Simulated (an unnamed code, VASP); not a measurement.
**CoPdO2 in VASP and in the unnamed code**

File INCAR:

```
SYSTEM = CoPdO2
PREC = Accurate
ENCUT = 520
EDIFF = 1E-7
ISMEAR = 0
SIGMA = 0.2
LREAL = .False.
LASPH = .True.
NELM = 150
ALGO = Normal
ISIF = 2
LWAVE = .False.
LCHARG = .False.
ISPIN = 2
MAGMOM = 0.24 0.24 0 0 0 0 0 0
LORBIT = 11
LMAXMIX = 4
GGA = PE
NBANDS = 45
```

File KPOINTS:

```
Automatic mesh
0
Gamma
  8 4 8
  0 0 0
```

The input POSCAR:

```
CoPdO2
1.0
    1.3894849538      2.4066585364      0.0000000000
   -4.1684548614      2.4066585364      0.0000000000
    0.0000000000     -1.6044390242      6.4428975082
Co Pd O
2 2 4
Direct
    0.5000000000      0.5000000000      0.0000000000
    0.0000000000      0.0000000000      0.0000000000
    0.7500000000      0.2500000000      0.5000000000
    0.2500000000      0.7500000000      0.5000000000
    0.0775578443      0.3591859481      0.1551156886
    0.5775578443      0.8591859481      0.1551156886
    0.4224421557      0.1408140519      0.8448843114
    0.9224421557      0.6408140519      0.8448843114
```

Input for the unnamed code:

```yaml
crystal:
  lattice:
    - [1.3894849538, 2.4066585364, 0.0]
    - [-4.1684548614, 2.4066585364, 0.0]
    - [0.0, -1.6044390242, 6.4428975082]
  atoms:
    - { symbol: Co, position: [0.5, 0.5, 0.0], spin: 0.24 }
    - { symbol: Co, position: [0.0, 0.0, 0.0], spin: 0.24 }
    - { symbol: Pd, position: [0.75, 0.25, 0.5] }
    - { symbol: Pd, position: [0.25, 0.75, 0.5] }
    - { symbol: O, position: [0.0775578443, 0.3591859481, 0.1551156886] }
    - { symbol: O, position: [0.5775578443, 0.8591859481, 0.1551156886] }
    - { symbol: O, position: [0.4224421557, 0.1408140519, 0.8448843114] }
    - { symbol: O, position: [0.9224421557, 0.6408140519, 0.8448843114] }
basis:
  ecutwfc: 420
kpoints:
  mp_grid: { grid: [8, 4, 8] }
hamiltonian:
  xc: pbe
scf:
  occupations: { method: gaussian, width: 0.2 }
  lower_state_search: "off"
output:
  forces: true
  stress: true
  eigenvalues: true
  populations: true
magnetization:
  spin_polarized: true
```

Alike in both runs: task single point; functional PBE; k mesh 8 × 4 × 8; occupations gaussian, width 0.2 eV; collinear spin.

|  | VASP | unnamed code |
| --- | --- | --- |
| version | VASP 6.6.1 | unnamed code |
| potentials or method | VASP PAW PBE potentials, release 64 (Co, Pd, O), cutoff 520 eV | scalar-relativistic, plane waves, PAW |
| valence electrons in the cell | 62 | 94 |

The unnamed code gave:

```
gap on the k mesh at the Fermi level (eV)                     : none
pressure (GPa)                                                : 0.2
traceless stress, the component that is largest in VASP (GPa) : -0.05
rms of the force components (eV/Å)                            : 0.003
net moment per atom (μB)                                      : 0.04
size of the moment on the site where the two differ most (μB) : 0.09
```

Problem. Which values does VASP return?

Solution. gap on the k mesh at the Fermi level (eV): none; pressure (GPa): 0.1; traceless stress, the component that is largest in VASP (GPa): -0.37; rms of the force components (eV/Å): 0.031; net moment per atom (μB): 0.00; size of the moment on the site where the two differ most (μB): 0.00.

Site moments also hang on the region over which each program counts them. Atom by atom the forces differ by 0.028 eV/Å (rms over components). A gap of «none» marks a metal or a gap that the smearing closes. VASP's potentials hold 62 valence electrons a cell and the unnamed code's 94, so a difference there can come from the potentials and not from the codes.

How long it took:

- unnamed code: 111 s of wall time on 1 thread of an Arm Neoverse V1, started by `dft run input.yaml --threads 1 --pin off --max-ram 2560MiB --backend cpu --events-out ev --progress --plain --runs-dir out`.

Each run was timed once on a shared host, so it is rough. A run may also have computed things that aren't shown. The unnamed code was a development build.
